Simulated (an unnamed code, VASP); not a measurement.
**AlB2As3 in VASP and in the unnamed code**

```
Al B As
1.0
     3.62871    0.03730    0.01500
    -0.07459   -7.07738   -0.14835
    -1.82878    1.58717   -7.89171
Al B As
2 4 6
Direct
  0.97052 0.00905 0.99130
  0.99863 0.51442 0.00526
  0.30520 0.63163 0.62352
  0.29006 0.14408 0.64566
  0.72203 0.86510 0.36455
  0.66682 0.34712 0.34705
  0.73632 0.62815 0.49425
  0.76846 0.11177 0.52240
  0.09838 0.80601 0.22715
  0.11702 0.29379 0.18337
  0.40418 0.94764 0.80659
  0.42237 0.45123 0.78890
```

Change from the starting cell: cell x2, atoms moved at random (sigma 0.1 Å) and cell strained at random (1.5 %), then relaxed without symmetry.

Alike in both runs: task relaxation of cell and atoms; functional PBE; k mesh 4 × 2 × 4; occupations gaussian, width 0.1 eV; no spin polarisation.

```csv
,VASP,unnamed code
version,VASP 6.6.1,unnamed code
potentials or method,"VASP PAW PBE potentials, release 64 (Al, B, As)","scalar-relativistic, plane waves, PAW"
plane-wave cutoff (eV),600,420
valence electrons in the cell,48,108
```

|  | VASP | unnamed code | unnamed code less VASP |
| --- | --- | --- | --- |
| gap on the k mesh at the Fermi level, each at its own relaxed structure (eV) | 0.60 | 0.60 | -0.002 |
| relaxed volume (Å³/atom) | 16.95 | 16.89 | -0.056 |
| relaxed length of the cell vector where the two differ most in proportion (Å) | 7.203 | 7.194 | -0.0090 |

VASP's potentials hold 48 valence electrons a cell and the unnamed code's 108, so a difference there can come from the potentials and not from the codes.

The k mesh is coarse, so the values compare programs but aren't converged.

Run times:

|  | VASP | unnamed code |
| --- | --- | --- |
| wall time | not given | 150 s |
| run on | 1 core | 1 thread |
| processor | Intel Xeon 6975P-C (Granite Rapids) | Intel Xeon Platinum 8259CL (Skylake/Cascade Lake) |
| launch command | `mpirun -np 1 vasp_std > vasp.out` | `dft run input.yaml --threads 1 --pin off --max-ram 2560MiB --backend cpu --events-out ev --progress --plain --runs-dir out` |

Each run was timed once on a host shared with other jobs, which can slow it. The unnamed code's time covers its whole relaxation, of 5 steps. The unnamed code was a development build.
